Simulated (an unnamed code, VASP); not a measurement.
## One calculation of CsSb2, two programs

```
CELL_PARAMETERS angstrom
5.75820 0.00000 0.00000
0.00000 5.75820 0.00000
0.00000 0.00000 8.09820
ATOMIC_POSITIONS crystal
Cs 0.00000 0.50000 0.66334
Cs 0.50000 0.00000 0.33666
Sb 0.00000 0.00000 0.00000
Sb 0.50000 0.50000 0.00000
Sb 0.00000 0.50000 0.14253
Sb 0.50000 0.00000 0.85747
```

Alike in both runs: task relaxation of cell and atoms; functional PBE; k mesh 8 × 8 × 6; occupations gaussian, width 0.1 eV; no spin polarisation.

```csv
,VASP,unnamed code
version,VASP 6.6.1,unnamed code
potentials or method,"VASP PAW PBE potentials, release 64 (Cs_sv, Sb)","scalar-relativistic, plane waves, PAW"
plane-wave cutoff (eV),600,420
valence electrons in the cell,38,78
```

The unnamed code gave:

```
gap on the k mesh at the Fermi level, each at its own relaxed structure (eV)  : none
relaxed volume (Å³/atom)                                                      : 44.45
relaxed length of the cell vector where the two differ most in proportion (Å) : 8.004
```

Problem. What did VASP give for the same quantities?

Solution. gap on the k mesh at the Fermi level, each at its own relaxed structure (eV): none; relaxed volume (Å³/atom): 44.54; relaxed length of the cell vector where the two differ most in proportion (Å): 8.024.

A gap of «none» marks a metal or a gap that the smearing closes. VASP's potentials hold 38 valence electrons a cell and the unnamed code's 78, so a difference there can come from the potentials and not from the codes.

Neither program's run includes spin-orbit coupling.

Time and hardware:

|  | VASP | unnamed code |
| --- | --- | --- |
| wall time | not given | 5.1 min |
| run on | 1 core | 1 thread |
| processor | Intel Xeon 8259CL | Arm Neoverse V1 |
| launch command | `mpirun -np 1 vasp_std > vasp.out` | `dft run input.yaml --threads 1 --pin off --max-ram 2560MiB --backend cpu --events-out ev --progress --plain --runs-dir out` |

Each run was timed once on a host shared with other jobs, which can slow it. The unnamed code's time covers its whole relaxation, of 6 steps. The unnamed code was a development build.
